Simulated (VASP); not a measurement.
Set up this calculation in VASP 6.6.1, as the native input.

```yaml
Task: single point
Functional: r2SCAN
Potentials_or_basis: VASP PAW PBE potentials, release 64 (B, As)
Cutoff: 550 eV
k_mesh: 8 × 8 × 8
Occupations: gaussian, width 0.01 eV
Spin: no spin polarisation
Dipole_correction: no
Further_INCAR_settings: ALGO = Normal; EDIFF = 1e-06; NBANDS = 11
```

BAs:

```
CELL_PARAMETERS angstrom
0.00000 2.39187 2.39187
2.39187 0.00000 2.39187
2.39187 2.39187 0.00000
ATOMIC_POSITIONS crystal
B 0.00000 0.00000 0.00000
As 0.25000 0.25000 0.25000
```

One way to write it, as run:

POSCAR

```
BAs
1.0
    0.0000000000      2.3918698977      2.3918698977
    2.3918698977      0.0000000000      2.3918698977
    2.3918698977      2.3918698977      0.0000000000
B As
1 1
Direct
    0.0000000000      0.0000000000      0.0000000000
    0.2500000000      0.2500000000      0.2500000000
```

INCAR.step1

```
SYSTEM = BAs
PREC = Accurate
ENCUT = 550
ISMEAR = 0
SIGMA = 0.01
LREAL = .False.
LASPH = .True.
NELM = 120
NBANDS = 11
GGA = PE
ALGO = Normal
EDIFF = 1E-5
LWAVE = .True.
LCHARG = .False.
GGA_COMPAT = .False.
```

INCAR.step2

```
SYSTEM = BAs
PREC = Accurate
ENCUT = 550
EDIFF = 1E-6
ISMEAR = 0
SIGMA = 0.01
LREAL = .False.
LASPH = .True.
NELM = 120
ALGO = Normal
ISIF = 2
LWAVE = .False.
LCHARG = .False.
METAGGA = R2SCAN
LMIXTAU = .True.
NBANDS = 11
ISTART = 1
GGA_COMPAT = .False.
```

KPOINTS

```
Automatic mesh
0
Gamma
  8 8 8
  0 0 0
```

Potentials or basis: VASP PAW PBE potentials, release 64 (B, As).

Command:

```bash
$ cat potpaw_PBE.64/B/POTCAR potpaw_PBE.64/As/POTCAR > POTCAR
$ cp INCAR.step1 INCAR
$ mpirun -np 1 vasp_std > vasp.out
$ cp INCAR.step2 INCAR
$ mpirun -np 1 vasp_std > vasp.out
```

It gave:

- Pressure: 0.3 GPa
- Band gap on the k mesh: 1.39 eV (least direct gap 3.44 eV)

Caveat: the PAW data sets were made with another functional, which shifts forces and pressure a little.

Wall time 62 s on 1 thread of Intel Xeon 8481C, with other jobs on the host, peak memory 0.17 GiB.
